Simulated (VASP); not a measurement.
Set up this calculation in VASP 6.6.1, as the native input.

```yaml
Task: single point
Functional: PBEsol
Potentials_or_basis: VASP PAW PBE potentials, release 64 (Ni_sv_GW, O)
Cutoff: 700 eV
k_mesh: 12 × 12 × 6
Occupations: gaussian, width 0.05 eV
Spin: no spin polarisation
Dipole_correction: no
Further_INCAR_settings: ALGO = Normal; EDIFF = 1e-06; NBANDS = 22
```

The structure of NiO2 lies in POSCAR:

```
NiO2
1.0
    2.7656549825      0.0000000000      0.0000000000
   -1.3828274913      2.3951274729      0.0000000000
    0.0000000000      0.0000000000      5.0387468126
Ni O
1 2
Direct
    0.0000000000      0.0000000000      0.5000000000
    0.6666666667      0.3333333333      0.6499533987
    0.3333333333      0.6666666667      0.3500466013
```

This cell differs from its parent crystal: atoms shifted along a free coordinate, c/a of the conventional cell at fixed volume 1.8219.

The input as run:

INCAR

```
SYSTEM = NiO2
ALGO = Normal
EDIFF = 1E-6
ENCUT = 700
GGA = PS
GGA_COMPAT = .FALSE.
ISIF = 2
ISMEAR = 0
LASPH = .TRUE.
LCHARG = .FALSE.
LREAL = .FALSE.
LWAVE = .FALSE.
NBANDS = 22
NELM = 120
PREC = Accurate
SIGMA = 0.05
```

KPOINTS

```
k-points
0
G
  12 12 6
  0 0 0
```

Potentials or basis: VASP PAW PBE potentials, release 64 (Ni_sv_GW, O).

Run with:

```console
$ cat potpaw_PBE.64/Ni_sv_GW/POTCAR potpaw_PBE.64/O/POTCAR > POTCAR
$ mpirun -np 1 vasp_std > vasp.out
```

Results of the run:

```json
{
  "Pressure": "33.6 GPa",
  "Largest force": "4.284 eV/Å",
  "Band gap on the k mesh": "1.01 eV (least direct gap 1.58 eV)"
}
```

Caveat: the stress differs along the axes, from 30 to 35 GPa; the PAW data sets were made with another functional, which shifts forces and pressure a little; the run has no spin polarisation.

It took 43 s on 1 thread of Intel(R) Xeon(R) 6975P-C (Granite Rapids) (shared host), peak memory 0.27 GiB.
